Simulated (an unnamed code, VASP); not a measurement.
# C: VASP beside the unnamed code

```
CELL_PARAMETERS angstrom
1.23933 0.71553 3.31082
-1.23933 0.71553 3.31082
0.00000 -1.43106 3.31082
ATOMIC_POSITIONS crystal
C 0.15845 0.17472 0.16658
C 0.84155 0.82528 0.83342
```

Change from the starting cell: mode 5 frozen in at -0.020 Å, equal normal strain along x, y and z +0.0083.

Alike in both runs: task single point; functional PBEsol; dispersion D3(BJ); k mesh 15 × 15 × 15; occupations gaussian, width 0.05 eV; no spin polarisation.

|  | VASP | unnamed code |
| --- | --- | --- |
| version | VASP 6.6.1 | unnamed code |
| potentials or method | VASP PAW PBE potentials, release 64 (C) | scalar-relativistic, plane waves, PAW |
| plane-wave cutoff (eV) | 520 | 520 |
| valence electrons in the cell | 8 | 8 |

The unnamed code gave:

| Property | Result |
| --- | --- |
| gap on the k mesh at the Fermi level (eV) | 0.21 |
| least direct gap on the mesh (eV) | 0.21 |
| pressure (GPa) | -6.4 |
| traceless stress, the component that is largest in VASP (GPa) | 6.20 |
| rms of the force components (eV/Å) | 1.211 |

**Question.** Which values does VASP return?

**Answer.** gap on the k mesh at the Fermi level (eV): 0.21; least direct gap on the mesh (eV): 0.21; pressure (GPa): -5.8; traceless stress, the component that is largest in VASP (GPa): 5.49; rms of the force components (eV/Å): 1.215.

VASP's potentials were made for PBE, not for PBEsol. Atom by atom the forces differ by 0.004 eV/Å (rms over components).

How long it took:

|  | VASP | unnamed code |
| --- | --- | --- |
| wall time | not given | 16 s |
| run on | 1 core | 1 thread |
| processor | Intel Xeon 8259CL | AMD EPYC 7R43 (Zen 3) |
| launch command | `mpirun -np 1 vasp_std > vasp.out` | `dft run input.yaml --threads 1 --pin off --max-ram 2048MiB --backend cpu --events-out ev --progress --plain --runs-dir out` |

Each run was timed once on a host shared with other jobs, which can slow it. A time includes anything else that the run computed. The unnamed code was a development build.
